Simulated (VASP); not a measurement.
# Ge17H12 in VASP: single point with PBEsol

Aim: the single point of Ge17H12 with PBEsol.

Program: VASP 6.6.1. These are calculated values, not measurements. Logs are shortened: lines on timing, memory, paths and dates and some standing lists are left out, and cuts for length are marked.

## 1. The cell of the first run

The cell holds a wire or tube with vacuum around it, 29 atoms: a = 24.200 Å, b = 24.200 Å, c = 4.013 Å, α = 90.00°, β = 90.00°, γ = 90.00°.

## 2. Single point, PBEsol

File INCAR:

```
SYSTEM = Ge17H12
PREC = Accurate
ENCUT = 520
EDIFF = 1E-7
ISMEAR = -1
SIGMA = 0.05
LREAL = Auto
LASPH = .TRUE.
NELM = 100
ALGO = Normal
ISIF = 2
LWAVE = .FALSE.
LCHARG = .TRUE.
GGA = PS
LVHAR = .TRUE.
NBANDS = 145
KPAR = 2
```

File KPOINTS:

```
regular mesh
0
G
  1 1 8
  0 0 0
```

File POSCAR:

```
Ge17H12
1.0
   17.1119840000    -17.1119840000      0.0000000000
    0.0000000000      0.0000000000     24.2000000000
   -2.8377960000     -2.8377960000      0.0000000000
Ge H
17 12
Direct
    0.3360500000      0.5008130000      0.9992060000
    0.6640060000      0.5009180000      0.9990240000
    0.5001990000      0.3249270000      0.4991130000
    0.4998640000      0.5580200000      0.4997320000
    0.5002280000      0.2681240000      0.9991260000
    0.4998390000      0.4998070000      0.9996840000
    0.5000150000      0.7326150000      0.9997890000
    0.3361510000      0.5577510000      0.4991940000
    0.6638990000      0.5578140000      0.4990480000
    0.5812980000      0.3843530000      0.4982730000
    0.5821220000      0.6163010000      0.4997540000
    0.5824920000      0.4418780000      0.9982850000
    0.5811640000      0.6738360000      0.9998140000
    0.4188830000      0.3840700000      0.4983910000
    0.4177270000      0.6165580000      0.4981800000
    0.4174110000      0.4415880000      0.9984740000
    0.4186470000      0.6741310000      0.9981280000
    0.2837590000      0.4636850000      0.9986060000
    0.7161500000      0.4635930000      0.9995630000
    0.4487820000      0.2303100000      0.9987350000
    0.5517800000      0.2304520000      0.9985490000
    0.5003940000      0.7712090000      0.6958090000
    0.5000520000      0.7708640000      0.3053360000
    0.2839820000      0.5950580000      0.4987090000
    0.7157990000      0.5954890000      0.4986460000
    0.6338080000      0.3474780000      0.4990370000
    0.6341350000      0.7100090000      0.9998850000
    0.3665610000      0.3469250000      0.4990650000
    0.3657390000      0.7103710000      0.9986870000
```

Potentials or basis: VASP PAW PBE potentials, release 64 (Ge_d, H).

The run is started by

```bash
$ cat potpaw_PBE.64/Ge_d/POTCAR potpaw_PBE.64/H/POTCAR > POTCAR
$ mpirun -np 8 vasp_std > vasp.out
```

OUTCAR:

```text
SYSTEM = Ge17H12
   PREC = Accurate
   ENCUT = 520
   EDIFF = 1E-7
   ISMEAR = -1
   LREAL = Auto
   LASPH = .TRUE.
   NELM = 100
   ISIF = 2
   GGA = PS

 ion  position               nearest neighbor table
   1  0.336  0.501  0.999-  18 1.55   8 2.43   8 2.43  16 2.44
   2  0.664  0.501  0.999-  19 1.55   9 2.43   9 2.43  12 2.44
   3  0.500  0.325  0.499-   5 2.43   5 2.43  10 2.43  14 2.43
   4  0.500  0.558  0.500-  11 2.44  15 2.44   6 2.45   6 2.45
   5  0.500  0.268  0.999-  20 1.55  21 1.55   3 2.43   3 2.43
   6  0.500  0.500  1.000-  16 2.44  12 2.44   4 2.45   4 2.45
[... 9 lines left out ...]
  16  0.417  0.442  0.998-   1 2.44  14 2.44   6 2.44  14 2.44
  17  0.419  0.674  0.998-  29 1.55   7 2.42  15 2.44  15 2.44
  18  0.284  0.464  0.999-   1 1.55
  19  0.716  0.464  1.000-   2 1.55
  20  0.449  0.230  0.999-   5 1.55
  21  0.552  0.230  0.999-   5 1.55
  22  0.500  0.771  0.696-   7 1.54
  23  0.500  0.771  0.305-   7 1.54
  24  0.284  0.595  0.499-   8 1.55
  25  0.716  0.595  0.499-   9 1.55
  26  0.634  0.347  0.499-  10 1.55
  27  0.634  0.710  1.000-  13 1.55
  28  0.367  0.347  0.499-  14 1.55
  29  0.366  0.710  0.999-  17 1.55

  LATTYP: Found a simple tetragonal cell.
 ALAT       =    24.1999998519
 C/A-ratio  =     0.1658367610

  Lattice vectors:

 A1 = (  17.1119840000, -17.1119840000,   0.0000000000)
 A2 = (   0.0000000000,   0.0000000000,  24.2000000000)
 A3 = (  -2.8377960000,  -2.8377960000,   0.0000000000)

Analysis of symmetry for initial positions (statically):
=====================================================================
 Subroutine PRICEL returns:
 Original cell was already a primitive cell.

 Routine SETGRP: Setting up the symmetry group for a
 simple tetragonal supercell.

 Subroutine GETGRP returns: Found  1 space group operations
 (whereof  1 operations were pure point group operations)
 out of a pool of 16 trial point group operations.

The static configuration has the point symmetry C_1 .

Analysis of symmetry for dynamics (positions and initial velocities):
=====================================================================
 Subroutine PRICEL returns:
 Original cell was already a primitive cell.

 Routine SETGRP: Setting up the symmetry group for a
 simple tetragonal supercell.

 Subroutine GETGRP returns: Found  1 space group operations
 (whereof  1 operations were pure point group operations)
 out of a pool of 16 trial point group operations.

The dynamic configuration has the point symmetry C_1 .

 Subroutine INISYM returns: Found  1 space group operations
 (whereof  1 operations are pure point group operations),
 and found     1 'primitive' translations

----------------------------------------------------------------------------------------

                                     Primitive cell

  volume of cell :    2350.3195

  direct lattice vectors                    reciprocal lattice vectors
    17.111984000-17.111984000  0.000000000     0.029219289 -0.029219289  0.000000000
     0.000000000  0.000000000 24.200000000     0.000000000  0.000000000  0.041322314
    -2.837796000 -2.837796000  0.000000000    -0.176193074 -0.176193074  0.000000000

  length of vectors
    24.199999852 24.200000000  4.013249590     0.041322314  0.041322314  0.249174635

  position of ions in fractional coordinates (direct lattice)
     0.336050000  0.500813000  0.999206000
     0.664006000  0.500918000  0.999024000
     0.500199000  0.324927000  0.499113000
     0.499864000  0.558020000  0.499732000
     0.500228000  0.268124000  0.999126000
     0.499839000  0.499807000  0.999684000
[... 21 lines left out ...]
     0.366561000  0.346925000  0.499065000
     0.365739000  0.710371000  0.998687000

  ion indices of the primitive-cell ions
   primitive index   ion index
                 1           1
                 2           2
                 3           3
                 4           4
                 5           5
                 6           6
[... 21 lines left out ...]
                28          28
                29          29

----------------------------------------------------------------------------------------

 KPOINTS: regular mesh

Automatic generation of k-mesh.
 Grid dimensions read from file:
 generate k-points for:    1    1    8

 Generating k-lattice:

  Cartesian coordinates                     Fractional coordinates (reciprocal lattice)
     0.029219289 -0.029219289  0.000000000     1.000000000  0.000000000  0.000000000
     0.000000000  0.000000000  0.041322314     0.000000000  1.000000000  0.000000000
    -0.022024134 -0.022024134  0.000000000     0.000000000  0.000000000  0.125000000

  Length of vectors
     0.041322314  0.041322314  0.031146829

  Shift w.r.t. Gamma in fractional coordinates (k-lattice)
     0.000000000  0.000000000  0.000000000

 Subroutine IBZKPT returns following result:
 ===========================================

 Found      5 irreducible k-points:

 Following reciprocal coordinates:
            Coordinates               Weight
  0.000000  0.000000  0.000000      1.000000
  0.000000  0.000000  0.125000      2.000000
  0.000000  0.000000  0.250000      2.000000
  0.000000  0.000000  0.375000      2.000000
  0.000000  0.000000  0.500000      1.000000
   k-points           NKPTS =      5   k-points in BZ     NKDIM =      5   number of bands    NBANDS=    148
   number of dos      NEDOS =    301   number of ions     NIONS =     29
   total plane-waves  NPLWV = 972000
   dimension x,y,z NGX =   180 NGY =  180 NGZ =   30
   dimension x,y,z NGXF=   360 NGYF=  360 NGZF=   60
   ions per type =              17  12
   NGX,Y,Z   is equivalent  to a cutoff of  12.37, 12.37, 12.43 a.u.
   NGXF,Y,Z  is equivalent  to a cutoff of  24.73, 24.73, 24.85 a.u.
 SYSTEM =  Ge17H12
   PREC   = accura    normal or accurate (medium, high low for compatibility)
   ISTART =      0    job   : 0-new  1-cont  2-samecut
   ICHARG =      2    charge: 1-file 2-atom 10-const
   ISPIN  =      1    spin polarized calculation?
   LNONCOLLINEAR =      F non collinear calculations
   LSORBIT =      F    spin-orbit coupling
   LASPH  =      T    aspherical Exc in radial PAW
   ENCUT  =  520.0 eV  38.22 Ry    6.18 a.u.  45.00 45.00  7.46*2*pi/ulx,y,z
   NELM   =    100;   NELMIN=  2; NELMDL= -5     # of ELM steps
   EDIFF  = 0.1E-06   stopping-criterion for ELM
   LREAL  =      T    real-space projection
   EDIFFG = 0.1E-05   stopping-criterion for IOM
   NSW    =      0    number of steps for IOM
   IBRION =     -1    ionic relax: 0-MD 1-quasi-New 2-CG
   NFREE  =      0    steps in history (QN), initial steepest desc. (CG)
   ISIF   =      2    stress and relaxation
   ISYM   =      2    0-nonsym 1-usesym 2-fastsym
   POTIM  = 0.5000    time-step for ionic-motion
   TEBEG  =    0.0;   TEEND  =   0.0 temperature during run
   PSTRESS=    0.0 pullay stress
   NELECT =     250.0000    total number of electrons
   NUPDOWN=      -1.0000    fix difference up-down
   EMIN   =  10.00;   EMAX   =-10.00  energy-range for DOS
   EFERMI =   0.00;   METHOD = LEGACY
   ISMEAR =    -1;   SIGMA  =   0.05  broadening in eV -4-tet -1-fermi 0-gaus
   EFERMI_NEDOS =   21; number of points for ismear=-14 and -15
   IALGO  =     38    algorithm
   IMIX   =      4    mixing-type and parameters
     AMIX     =   0.40;   BMIX     =  1.00
     AMIX_MAG =   1.60;   BMIX_MAG =  1.00
  volume/ion in A,a.u.               =      81.05       546.92
  Fermi-wavevector in a.u.,A,eV,Ry     =   0.775674  1.465811  8.186218  0.601670
  Thomas-Fermi vector in A             =   1.877991
   LORBIT       =      0    0 simple, 1 ext, 2 COOP (PROOUT), +10 PAW based schemes
   GGA     = PS    functional components
   LHFCALC =     F    Hartree Fock is set to
   AEXX    =    0.0000 exact exchange contribution
   IVDW    =     0    specifies the selected vdW correction
   LEPSILON=     F    determine dielectric tensor
   LRPA    =     F    only Hartree local field effects (RPA)
 non-spin polarized calculation
  energy-cutoff  :      520.00
  volume of cell :     2350.32
 maximum number of plane-waves:     63423
 NGX is ok and might be reduce to   180

 number of electron     249.9999757 magnetization

 Free energy of the ion-electron system (eV)
  ---------------------------------------------------
  ext. energy  EPLUGINS =         0.00000000
  ---------------------------------------------------
  free energy    TOTEN  =      -120.12849512 eV

  energy without entropy =     -120.12849493  energy(sigma->0) =     -120.12849503

 E-fermi :  -2.3938     XC(G=0):  -2.3311

 val. band max:       -3.1229956790   @ k =   0.0000   0.0000   0.0000
 cond. band min:      -1.6518319032   @ k =   0.0000   0.0000   0.0000
 fundamental gap:      1.4711637758
 Fermi energy:        -2.3938339695

 k-point     1 :       0.0000    0.0000    0.0000
  band No.  band energies     occupation
      1     -27.3544      2.00000
      2     -27.3517      2.00000
      3     -27.3510      2.00000
      4     -27.3406      2.00000
      5     -27.3368      2.00000
      6     -27.3363      2.00000
[... 129 lines left out ...]
    136       0.2012      0.00000
    137       0.3481      0.00000

 k-point     2 :       0.0000    0.0000    0.1250
  band No.  band energies     occupation
      1     -27.3575      2.00000
      2     -27.3546      2.00000
      3     -27.3523      2.00000
      4     -27.3479      2.00000
      5     -27.3447      2.00000
      6     -27.3384      2.00000
[... 129 lines left out ...]
    136       0.0327      0.00000
    137       0.1502      0.00000

 k-point     3 :       0.0000    0.0000    0.2500
  band No.  band energies     occupation
      1     -27.3651      2.00000
      2     -27.3573      2.00000
      3     -27.3556      2.00000
      4     -27.3546      2.00000
      5     -27.3526      2.00000
      6     -27.3450      2.00000
[... 129 lines left out ...]
    136       0.4167      0.00000
    137       0.6272      0.00000

 k-point     4 :       0.0000    0.0000    0.3750
  band No.  band energies     occupation
      1     -27.3651      2.00000
      2     -27.3592      2.00000
      3     -27.3572      2.00000
      4     -27.3550      2.00000
      5     -27.3545      2.00000
      6     -27.3497      2.00000
[... 129 lines left out ...]
    136       0.3896      0.00000
    137       0.8647      0.00000

 k-point     5 :       0.0000    0.0000    0.5000
  band No.  band energies     occupation
      1     -27.3611      2.00000
      2     -27.3591      2.00000
      3     -27.3576      2.00000
      4     -27.3539      2.00000
      5     -27.3523      2.00000
      6     -27.3493      2.00000
[... 129 lines left out ...]
    136       0.7473      0.00000
    137       0.7615      0.00000
 [bands above 137 left out]

------------------------ aborting loop because EDIFF is reached ----------------------------------------

  FORCE on cell =-STRESS in cart. coord.  units (eV):
  Direction    XX          YY          ZZ          XY          YZ          ZX
  --------------------------------------------------------------------------------------
  -------------------------------------------------------------------------------------
  Total        0.2208444      0.2247497     -0.5330270      0.7780484      0.0084008      0.0046391
  in kB        0.1505463      0.1532085     -0.3633565      0.5303839      0.0057267      0.0031624
  external PRESSURE =      -0.0198672 kB  Pullay stress =       0.0000000 kB

 VOLUME and BASIS-vectors are now :
 -----------------------------------------------------------------------------
  energy-cutoff  :      520.00
  volume of cell :     2350.32
      direct lattice vectors                 reciprocal lattice vectors
    17.111984000-17.111984000  0.000000000     0.029219289 -0.029219289  0.000000000
     0.000000000  0.000000000 24.200000000     0.000000000  0.000000000  0.041322314
    -2.837796000 -2.837796000  0.000000000    -0.176193074 -0.176193074  0.000000000

 POSITION                                       TOTAL-FORCE (eV/Angst)
 -----------------------------------------------------------------------------------
      2.91494     -8.58603     12.11967        -0.012157      0.016496     -0.008564
      8.52743    -14.19749     12.12222         0.012046     -0.012643     -0.010297
      7.14302     -9.97578      7.86323         0.001480      0.002661      0.004146
      7.13553     -9.97180     13.50408        -0.000213      0.005315      0.003844
      5.72458    -11.39521      6.48860         0.004114     -0.000260     -0.027284
      5.71634    -11.39014     12.09533         0.004796      0.000769     -0.002867
[... 21 lines left out ...]
      4.85634     -7.68883      8.39558         0.014220     -0.013140      0.016591
      3.42445     -9.09259     17.19098         0.017106     -0.017008     -0.011238
 -----------------------------------------------------------------------------------
    total drift:                                0.010500      0.008930     -0.007625

  FREE ENERGIE OF THE ION-ELECTRON SYSTEM (eV)
  ---------------------------------------------------
  free  energy   TOTEN  =      -120.1284951184 eV

  energy  without entropy=     -120.1284949335  energy(sigma->0) =     -120.12849503
```

Wall time 48 min (8 MPI ranks of AMD EPYC 7R43 (Zen 3), shared host); peak memory 0.82 GiB.

What came out:

- Free energy: -120.1285 eV
- Largest force: 0.030 eV/Å
- Band gap on the k mesh: 1.47 eV

Forces in eV/Å, atoms in the order of the input:
```
Ge  -0.012  0.016 -0.009
Ge   0.012 -0.013 -0.010
Ge   0.001  0.003  0.004
Ge   0.000  0.005  0.004
Ge   0.004  0.000 -0.027
Ge   0.005  0.001 -0.003
Ge   0.003 -0.004  0.010
Ge  -0.013  0.017  0.007
Ge   0.013 -0.013  0.010
Ge   0.006 -0.010 -0.016
Ge   0.013 -0.012  0.012
Ge   0.000 -0.004  0.000
Ge   0.017 -0.017  0.019
Ge  -0.014  0.008 -0.016
Ge  -0.014  0.010  0.006
Ge   0.000 -0.001  0.000
Ge  -0.011  0.012  0.011
H    0.016 -0.018  0.013
H   -0.015  0.017  0.013
H    0.013 -0.015  0.017
H   -0.016  0.013  0.017
H   -0.018 -0.012 -0.019
H    0.012  0.016 -0.020
H    0.015 -0.017 -0.013
H   -0.015  0.013 -0.017
H   -0.013  0.015  0.015
H   -0.019  0.019 -0.013
H    0.014 -0.013  0.017
H    0.017 -0.017 -0.011
```

Levels at points of the mesh, in eV from the valence-band top:
```csv
k point,band 121,band 122,band 123,band 124,band 125,band 126,band 127,band 128,band 129,band 130
"(0.00, 0.00, 0.00)",-0.96,-0.82,-0.76,-0.43,0.00,1.47,1.56,1.58,1.79,1.80
"(0.00, 0.00, 0.50)",-1.99,-1.77,-1.64,-1.61,-1.61,2.02,2.22,2.29,2.30,2.31
```

Caveat: the PAW data sets were made with another functional, which shifts forces and pressure a little.
